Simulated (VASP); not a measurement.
**OsRh: single point with PBE**

System: OsRh, a sheet with vacuum.

```
CELL_PARAMETERS angstrom
2.42256 -2.42256 0.00000
2.42256 2.42256 0.00000
0.00000 0.00000 23.80000
ATOMIC_POSITIONS crystal
Os 0.00000 0.00000 0.29412
Rh 0.50000 0.50000 0.29412
```

```yaml
Program: VASP 6.6.1
Task: single point
Functional: PBE
Potentials_or_basis: VASP PAW PBE potentials, release 64 (Os, Rh_pv)
Cutoff: 520 eV
k_mesh: 6 × 6 × 1
Occupations: gaussian, width 0.1 eV
Spin: collinear spin, ferromagnetic start
Starting_moments: "[1.0, 1.0] μB"
```

```json
{"Band gap on the k mesh": "zero (filled and empty bands overlap)", "Net moment": "1.01 μB per cell", "Site moments": "Os +0.73; Rh +0.21 μB", "Valence electrons inside the program's atomic spheres": "Os 7.04; Rh 13.89"}
```

Levels at points of the mesh, in eV from the Fermi level:
Spin up:
| k point | band 7 | band 8 | band 9 | band 10 | band 11 | band 12 | band 13 | band 14 | band 15 | band 16 |
| --- | --- | --- | --- | --- | --- | --- | --- | --- | --- | --- |
| (0.00, 0.00, 0.00) | -3.16 | -3.16 | -2.86 | 0.03 | 0.63 | 0.63 | 0.83 | 1.87 | 4.33 | 5.17 |
| (0.50, 0.00, 0.00) | -2.87 | -2.37 | -2.14 | -1.96 | -1.95 | -1.34 | -0.98 | 0.11 | 0.24 | 5.54 |
| (0.50, 0.50, 0.00) | -4.40 | -1.92 | -0.91 | -0.89 | -0.38 | 1.05 | 1.05 | 1.94 | 1.94 | 6.93 |
Spin down:
```tsv
k point	band 6	band 7	band 8	band 9	band 10	band 11	band 12	band 13	band 14	band 15
(0.00, 0.00, 0.00)	-6.03	-2.97	-2.97	-2.36	0.78	0.95	0.95	1.00	2.12	4.63
(0.50, 0.00, 0.00)	-2.95	-2.78	-2.04	-1.88	-1.82	-1.68	-0.57	-0.37	0.35	0.42
(0.50, 0.50, 0.00)	-4.21	-4.21	-1.81	-0.61	-0.03	0.12	1.33	1.33	1.99	1.99
```

Wall time 8 min on 1 thread of Intel Xeon 8481C, on a shared host, peak memory 0.54 GiB.

Caveat: spin-orbit coupling is left out, which moves the levels of the heavy elements.
